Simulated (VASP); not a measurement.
# BaCrSn2O6 (a cell with a defect) in VASP: single point with PBE

Aim: the single point of BaCrSn2O6 (a cell with a defect) with PBE.

Everything below comes from runs of VASP 6.6.1. Logs are shortened: lines on timing, memory, paths and dates and some standing lists are left out, and cuts for length are marked.

### Step 1. The cell of the first run

The cell holds a defect, 10 atoms: a = 8.217 Å, b = 4.109 Å, c = 4.109 Å, α = 90.00°, β = 90.00°, γ = 90.00°.

### Step 2. Single point, PBE, collinear spin, ferromagnetic start

The input, INCAR:

```
SYSTEM = BaCrSn2O6
  ALGO = Normal
  EDIFF = 1E-6
  ENCUT = 520
  GGA = PE
  GGA_COMPAT = .False.
  ISIF = 2
  ISMEAR = -1
  ISPIN = 2
  LASPH = .True.
  LCHARG = .False.
  LMAXMIX = 4
  LORBIT = 11
  LREAL = .False.
  LWAVE = .False.
  MAGMOM = 0 0 0 0.3 0 0 0 0 0 0
  NBANDS = 58
  NELM = 200
  PREC = Accurate
  SIGMA = 0.05
```

The input, KPOINTS:

```
k-points
0
Gamma
  2 3 3
  0 0 0
```

The input, POSCAR:

```
BaCrSn2O6
1.0
    8.2170000000      0.0000000000      0.0000000000
    0.0000000000      4.1085000000      0.0000000000
    0.0000000000      0.0000000000      4.1085000000
Sn Ba Cr O
2 1 1 6
Direct
    0.0000000000      0.0000000000      0.0000000000
    0.5000000000      0.0000000000      0.0000000000
    0.2500000000      0.5000000000      0.5000000000
    0.7500000000      0.5000000000      0.5000000000
    0.2500000000      0.0000000000      0.0000000000
    0.7500000000      0.0000000000      0.0000000000
    0.0000000000      0.5000000000      0.0000000000
    0.5000000000      0.5000000000      0.0000000000
    0.0000000000      0.0000000000      0.5000000000
    0.5000000000      0.0000000000      0.5000000000
```

Potentials or basis: VASP PAW PBE potentials, release 64 (Sn_d, Ba_sv, Cr_pv, O).

The run is started by

```bash
cat potpaw_PBE.64/Sn_d/POTCAR potpaw_PBE.64/Ba_sv/POTCAR potpaw_PBE.64/Cr_pv/POTCAR potpaw_PBE.64/O/POTCAR > POTCAR
mpirun -np 1 vasp_std > vasp.out
```

OUTCAR:

```text
SYSTEM = BaCrSn2O6
   EDIFF = 1E-6
   ENCUT = 520
   GGA = PE
   ISIF = 2
   ISMEAR = -1
   ISPIN = 2
   LASPH = .True.
   LORBIT = 11
   LREAL = .False.
   NELM = 200
   PREC = Accurate

 ion  position               nearest neighbor table
   1  0.000  0.000  0.000-   5 2.05   6 2.05   7 2.05   9 2.05   9 2.05   7 2.05   3 3.56   3 3.56
                             3 3.56   3 3.56
   2  0.500  0.000  0.000-   5 2.05   6 2.05   8 2.05  10 2.05  10 2.05   8 2.05   3 3.56   3 3.56
                             3 3.56   3 3.56
   3  0.250  0.500  0.500-   5 2.91   7 2.91   8 2.91   9 2.91  10 2.91   5 2.91   7 2.91   8 2.91
                             5 2.91   9 2.91  10 2.91   5 2.91   1 3.56   2 3.56   2 3.56   2 3.56
   4  0.750  0.500  0.500-
   5  0.250  0.000  0.000-   1 2.05   2 2.05   3 2.91   3 2.91   3 2.91   3 2.91
   6  0.750  0.000  0.000-   1 2.05   2 2.05
   7  0.000  0.500  0.000-   1 2.05   1 2.05   3 2.91   3 2.91
   8  0.500  0.500  0.000-   2 2.05   2 2.05   3 2.91   3 2.91
   9  0.000  0.000  0.500-   1 2.05   1 2.05   3 2.91   3 2.91
  10  0.500  0.000  0.500-   2 2.05   2 2.05   3 2.91   3 2.91

  LATTYP: Found a simple tetragonal cell.
 ALAT       =     4.1085000000
 C/A-ratio  =     2.0000000000

  Lattice vectors:

 A1 = (   0.0000000000,   4.1085000000,   0.0000000000)
 A2 = (   0.0000000000,   0.0000000000,   4.1085000000)
 A3 = (   8.2170000000,   0.0000000000,   0.0000000000)

Analysis of symmetry for initial positions (statically):
=====================================================================
 Subroutine PRICEL returns:
 Original cell was already a primitive cell.

 Routine SETGRP: Setting up the symmetry group for a
 simple tetragonal supercell.

 Subroutine GETGRP returns: Found 16 space group operations
 (whereof  8 operations were pure point group operations)
 out of a pool of 16 trial point group operations.

The static configuration has the point symmetry C_4v.
 The point group associated with its full space group is D_4h.

Analysis of symmetry for dynamics (positions and initial velocities):
=====================================================================
 Subroutine PRICEL returns:
 Original cell was already a primitive cell.

 Routine SETGRP: Setting up the symmetry group for a
 simple tetragonal supercell.

 Subroutine GETGRP returns: Found 16 space group operations
 (whereof  8 operations were pure point group operations)
 out of a pool of 16 trial point group operations.

The dynamic configuration has the point symmetry C_4v.
 The point group associated with its full space group is D_4h.

Analysis of structural, dynamic, and magnetic symmetry:
=====================================================================
 Subroutine PRICEL returns:
 Original cell was already a primitive cell.

 Routine SETGRP: Setting up the symmetry group for a
 simple tetragonal supercell.

 Subroutine GETGRP returns: Found 16 space group operations
 (whereof  8 operations were pure point group operations)
 out of a pool of 16 trial point group operations.

The overall configuration has the point symmetry C_4v.
 The point group associated with its full space group is D_4h.

 Subroutine INISYM returns: Found 16 space group operations
 (whereof  8 operations are pure point group operations),
 and found     1 'primitive' translations

----------------------------------------------------------------------------------------

                                     Primitive cell

  volume of cell :     138.7011

  direct lattice vectors                    reciprocal lattice vectors
     8.217000000  0.000000000  0.000000000     0.121698917  0.000000000  0.000000000
     0.000000000  4.108500000  0.000000000     0.000000000  0.243397834  0.000000000
     0.000000000  0.000000000  4.108500000     0.000000000  0.000000000  0.243397834

  length of vectors
     8.217000000  4.108500000  4.108500000     0.121698917  0.243397834  0.243397834

  position of ions in fractional coordinates (direct lattice)
     0.000000000  0.000000000  0.000000000
     0.500000000  0.000000000  0.000000000
     0.250000000  0.500000000  0.500000000
     0.750000000  0.500000000  0.500000000
     0.250000000  0.000000000  0.000000000
     0.750000000  0.000000000  0.000000000
     0.000000000  0.500000000  0.000000000
     0.500000000  0.500000000  0.000000000
     0.000000000  0.000000000  0.500000000
     0.500000000  0.000000000  0.500000000

  ion indices of the primitive-cell ions
   primitive index   ion index
                 1           1
                 2           2
                 3           3
                 4           4
                 5           5
                 6           6
                 7           7
                 8           8
                 9           9
                10          10

----------------------------------------------------------------------------------------

 KPOINTS: k-points

Automatic generation of k-mesh.
 Grid dimensions read from file:
 generate k-points for:    2    3    3

 Generating k-lattice:

  Cartesian coordinates                     Fractional coordinates (reciprocal lattice)
     0.060849458  0.000000000  0.000000000     0.500000000  0.000000000  0.000000000
     0.000000000  0.081132611  0.000000000     0.000000000  0.333333333  0.000000000
     0.000000000  0.000000000  0.081132611     0.000000000  0.000000000  0.333333333

  Length of vectors
     0.060849458  0.081132611  0.081132611

  Shift w.r.t. Gamma in fractional coordinates (k-lattice)
     0.000000000  0.000000000  0.000000000

 Subroutine IBZKPT returns following result:
 ===========================================

 Found      6 irreducible k-points:

 Following reciprocal coordinates:
            Coordinates               Weight
  0.000000  0.000000  0.000000      1.000000
  0.500000  0.000000  0.000000      1.000000
  0.000000  0.333333  0.000000      4.000000
  0.500000  0.333333  0.000000      4.000000
  0.000000  0.333333  0.333333      4.000000
  0.500000  0.333333  0.333333      4.000000
   k-points           NKPTS =      6   k-points in BZ     NKDIM =      6   number of bands    NBANDS=     58
   number of dos      NEDOS =    301   number of ions     NIONS =     10
   total plane-waves  NPLWV =  65536
   dimension x,y,z NGX =    64 NGY =   32 NGZ =   32
   dimension x,y,z NGXF=   128 NGYF=   64 NGZF=   64
   ions per type =               2   1   1   6
   NGX,Y,Z   is equivalent  to a cutoff of  12.95, 12.95, 12.95 a.u.
   NGXF,Y,Z  is equivalent  to a cutoff of  25.90, 25.90, 25.90 a.u.
 SYSTEM =  BaCrSn2O6
   PREC   = accura    normal or accurate (medium, high low for compatibility)
   ISTART =      0    job   : 0-new  1-cont  2-samecut
   ICHARG =      2    charge: 1-file 2-atom 10-const
   ISPIN  =      2    spin polarized calculation?
   LNONCOLLINEAR =      F non collinear calculations
   LSORBIT =      F    spin-orbit coupling
   LASPH  =      T    aspherical Exc in radial PAW
   ENCUT  =  520.0 eV  38.22 Ry    6.18 a.u.  15.28  7.64  7.64*2*pi/ulx,y,z
   NELM   =    200;   NELMIN=  2; NELMDL= -5     # of ELM steps
   EDIFF  = 0.1E-05   stopping-criterion for ELM
   LREAL  =      F    real-space projection
   EDIFFG = 0.1E-04   stopping-criterion for IOM
   NSW    =      0    number of steps for IOM
   IBRION =     -1    ionic relax: 0-MD 1-quasi-New 2-CG
   NFREE  =      0    steps in history (QN), initial steepest desc. (CG)
   ISIF   =      2    stress and relaxation
   ISYM   =      2    0-nonsym 1-usesym 2-fastsym
   POTIM  = 0.5000    time-step for ionic-motion
   TEBEG  =    0.0;   TEEND  =   0.0 temperature during run
   PSTRESS=    0.0 pullay stress
   NELECT =      86.0000    total number of electrons
   NUPDOWN=      -1.0000    fix difference up-down
   EMIN   =  10.00;   EMAX   =-10.00  energy-range for DOS
   EFERMI =   0.00;   METHOD = LEGACY
   ISMEAR =    -1;   SIGMA  =   0.05  broadening in eV -4-tet -1-fermi 0-gaus
   EFERMI_NEDOS =   21; number of points for ismear=-14 and -15
   IALGO  =     38    algorithm
   IMIX   =      4    mixing-type and parameters
     AMIX     =   0.40;   BMIX     =  1.00
     AMIX_MAG =   1.60;   BMIX_MAG =  1.00
  volume/ion in A,a.u.               =      13.87        93.60
  Fermi-wavevector in a.u.,A,eV,Ry     =   1.395986  2.638031 26.514715  1.948777
  Thomas-Fermi vector in A             =   2.519384
   LORBIT       =     11    0 simple, 1 ext, 2 COOP (PROOUT), +10 PAW based schemes
   GGA     = PE    functional components
   LHFCALC =     F    Hartree Fock is set to
   AEXX    =    0.0000 exact exchange contribution
   IVDW    =     0    specifies the selected vdW correction
   LEPSILON=     F    determine dielectric tensor
   LRPA    =     F    only Hartree local field effects (RPA)
 spin polarized calculation
  energy-cutoff  :      520.00
  volume of cell :      138.70
 maximum number of plane-waves:      3751
 NGX is ok and might be reduce to    64
   NGX = 31   NGY = 15   NGZ = 15

 number of electron      86.0000031 magnetization       3.9998776

 Free energy of the ion-electron system (eV)
  ---------------------------------------------------
  ext. energy  EPLUGINS =         0.00000000
  ---------------------------------------------------
  free energy    TOTEN  =       -63.43643033 eV

  energy without entropy =      -63.36992368  energy(sigma->0) =      -63.40317701

 E-fermi :   4.8667     XC(G=0): -10.8495

 val. band max:        4.8638786763   @ k =   0.0000   0.3333   0.3333
 cond. band min:       4.8672674794   @ k =   0.5000   0.3333   0.3333
 fundamental gap:      0.0033888031
 Fermi energy:         4.8666999973

 spin component 1

 k-point     1 :       0.0000    0.0000    0.0000
  band No.  band energies     occupation
      1     -38.9599      1.00000
      2     -38.9599      1.00000
      3     -38.8288      1.00000
      4     -20.5915      1.00000
      5     -16.2782      1.00000
      6     -16.2583      1.00000
[... 47 lines left out ...]
     54      12.0727      0.00000
[... 289 lines left out ...]
     54      12.4187      0.00000
     55      12.5418      0.00000
 Fermi energy:         4.8666999973

 spin component 2

 k-point     1 :       0.0000    0.0000    0.0000
  band No.  band energies     occupation
      1     -35.0242      1.00000
      2     -35.0242      1.00000
      3     -34.7494      1.00000
      4     -20.5900      1.00000
      5     -16.2883      1.00000
      6     -16.2610      1.00000
[... 47 lines left out ...]
     54      12.4655      0.00000
[... 289 lines left out ...]
     54      12.7192      0.00000
     55      13.2759      0.00000
 [bands above 55 left out]

------------------------ aborting loop because EDIFF is reached ----------------------------------------

  FORCE on cell =-STRESS in cart. coord.  units (eV):
  Direction    XX          YY          ZZ          XY          YZ          ZX
  --------------------------------------------------------------------------------------
  -------------------------------------------------------------------------------------
  Total        1.0986787      0.1293204      0.1293204      0.0000000      0.0000000      0.0000000
  in kB       12.6911628      1.4938180      1.4938180      0.0000000      0.0000000      0.0000000
  external PRESSURE =       5.2262663 kB  Pullay stress =       0.0000000 kB

 VOLUME and BASIS-vectors are now :
 -----------------------------------------------------------------------------
  energy-cutoff  :      520.00
  volume of cell :      138.70
      direct lattice vectors                 reciprocal lattice vectors
     8.217000000  0.000000000  0.000000000     0.121698917  0.000000000  0.000000000
     0.000000000  4.108500000  0.000000000     0.000000000  0.243397834  0.000000000
     0.000000000  0.000000000  4.108500000     0.000000000  0.000000000  0.243397834

 POSITION                                       TOTAL-FORCE (eV/Angst)
 -----------------------------------------------------------------------------------
      0.00000      0.00000      0.00000        -0.627352      0.000000     -0.000000
      4.10850      0.00000      0.00000         0.627352     -0.000000     -0.000000
      2.05425      2.05425      2.05425        -0.000000      0.000000     -0.000000
      6.16275      2.05425      2.05425        -0.000000     -0.000000     -0.000000
      2.05425      0.00000      0.00000        -0.000000      0.000000     -0.000000
      6.16275      0.00000      0.00000        -0.000000      0.000000      0.000000
      0.00000      2.05425      0.00000        -0.351952      0.000000      0.000000
      4.10850      2.05425      0.00000         0.351952     -0.000000     -0.000000
      0.00000      0.00000      2.05425        -0.351952      0.000000     -0.000000
      4.10850      0.00000      2.05425         0.351952      0.000000      0.000000
 -----------------------------------------------------------------------------------
    total drift:                                0.000000     -0.000000      0.000000

  FREE ENERGIE OF THE ION-ELECTRON SYSTEM (eV)
  ---------------------------------------------------
  free  energy   TOTEN  =       -63.4364303344 eV

  energy  without entropy=      -63.3699236801  energy(sigma->0) =      -63.40317701

 total charge

# of ion       s       p       d       tot
------------------------------------------
    1        0.864   1.082  10.395  12.342
    2        0.864   1.082  10.395  12.342
    3        2.004   5.642   0.295   7.941
    4        0.098   6.037   4.012  10.147
    5        1.555   3.494   0.000   5.049
    6        1.569   3.413   0.000   4.982
    7        1.560   3.461   0.000   5.021
    8        1.560   3.461   0.000   5.021
    9        1.560   3.461   0.000   5.021
   10        1.560   3.461   0.000   5.021
--------------------------------------------------
tot         13.193  34.595  25.097  72.886

 magnetization (x)

# of ion       s       p       d       tot
------------------------------------------
    1        0.000   0.000  -0.000   0.000
    2        0.000   0.000  -0.000   0.000
    3        0.000  -0.000   0.003   0.003
    4        0.028   0.013   3.820   3.861
    5       -0.000  -0.004   0.000  -0.004
    6        0.001  -0.098   0.000  -0.097
    7        0.002  -0.011   0.000  -0.010
    8        0.002  -0.011   0.000  -0.010
    9        0.002  -0.011   0.000  -0.010
   10        0.002  -0.011   0.000  -0.010
--------------------------------------------------
tot          0.036  -0.134   3.823   3.725
```

Wall time 3.9 min (1 thread of Intel Xeon (Emerald Rapids), shared host); peak memory 0.35 GiB.

What came out:

| Quantity | Value |
| --- | --- |
| Free energy | -63.4364 eV |
| Pressure | 0.5 GPa |
| Largest force | 0.627 eV/Å |
| Band gap on the k mesh | zero (filled and empty bands overlap) |
| Net moment | 4.00 μB per cell |
| Site moments | Sn +0.00; Ba +0.00; Cr +3.86; O -0.00, -0.10, -0.01 (each value once) μB |
| Valence electrons inside the program's atomic spheres | Sn 12.34; Ba 7.94; Cr 10.15; O 5.05, 4.98, 5.02 (each value once) |

Forces on the atoms (eV/Å):
```
Sn  -0.627  0.000  0.000
Sn   0.627  0.000  0.000
Ba   0.000  0.000  0.000
Cr   0.000  0.000  0.000
O    0.000  0.000  0.000
O    0.000  0.000  0.000
O   -0.352  0.000  0.000
O    0.352  0.000  0.000
O   -0.352  0.000  0.000
O    0.352  0.000  0.000
```

Stress tensor (GPa, compression positive):
```
1.27 0.00 0.00
0.00 0.15 0.00
0.00 0.00 0.15
```

Caveat: the k points lie up to 0.51 Å⁻¹ apart; spin-orbit coupling is left out, which moves the levels of the heavy elements; semilocal functionals often make such compounds metallic where correlation or magnetic order opens a gap, which also shifts bond lengths.
